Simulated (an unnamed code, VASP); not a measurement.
## SiO2: VASP beside the unnamed code

INCAR

```
SYSTEM = SiO2
PREC     = Accurate       ! precision mode
ENCUT    = 520            ! plane-wave cutoff, eV
EDIFF    = 1E-6           ! SCF threshold, eV
ISMEAR   = 0              ! smearing method
SIGMA    = 0.01           ! smearing width, eV
LREAL    = .False.        ! projectors in reciprocal space
LASPH    = .True.         ! aspherical terms in the spheres
NELM     = 80             ! most SCF steps
ALGO     = Normal         ! electronic algorithm
ISIF     = 2              ! what is computed and relaxed
LWAVE    = .False.        ! write WAVECAR
LCHARG   = .False.        ! write CHGCAR
GGA      = PE             ! functional
NBANDS   = 25             ! bands
```

File KPOINTS:

```
regular mesh
0
Gamma
  6 6 8
  0 0 0
```

Contents of POSCAR:

```
SiO2
1.0
    4.1773000000      0.0000000000      0.0000000000
    0.0000000000      4.1773000000      0.0000000000
    0.0000000000      0.0000000000      2.6652000000
Si O
2 4
Direct
    0.0000000000      0.0000000000      0.0000000000
    0.5000000000      0.5000000000      0.5000000000
    0.3059000000      0.3059000000     -0.0037520636
    0.1941000000      0.8059000000      0.5000000000
    0.6941000000      0.6941000000      0.0000000000
    0.8059000000      0.1941000000      0.5000000000
```

Input for the unnamed code:

```yaml
crystal:
  lattice:
    - [4.1773, 0.0, 0.0]
    - [0.0, 4.1773, 0.0]
    - [0.0, 0.0, 2.6652]
  atoms:
    - { symbol: Si, position: [0.0, 0.0, 0.0] }
    - { symbol: Si, position: [0.5, 0.5, 0.5] }
    - { symbol: O, position: [0.3059, 0.3059, -0.0037520636349992497] }
    - { symbol: O, position: [0.1941, 0.8059, 0.5] }
    - { symbol: O, position: [0.6941, 0.6941, 0.0] }
    - { symbol: O, position: [0.8059, 0.1941, 0.5] }
kpoints:
  mp_grid:
    grid: [6, 6, 8]
    shift: [0.0, 0.0, 0.0]
hamiltonian:
  xc: pbe
  pseudopotentials:
    kind: paw
scf:
  occupations:
    method: fixed
output:
  forces: true
```

Alike in both runs: task single point; functional PBE; k mesh 6 × 6 × 8; no spin polarisation.

|  | VASP | unnamed code |
| --- | --- | --- |
| version | VASP 6.6.1 | unnamed code |
| potentials or method | VASP PAW PBE potentials, release 64 (Si, O) | plane waves, PAW |
| plane-wave cutoff (eV) | 520 | 420 |
| occupations | gaussian, width 0.01 eV | fixed |
| valence electrons in the cell | 32 | 32 |

```csv
,VASP,unnamed code,unnamed code less VASP
rms of the force components (eV/Å),0.074,0.068,-0.0057
```

Atom by atom the forces differ by 0.009 eV/Å (rms over components).
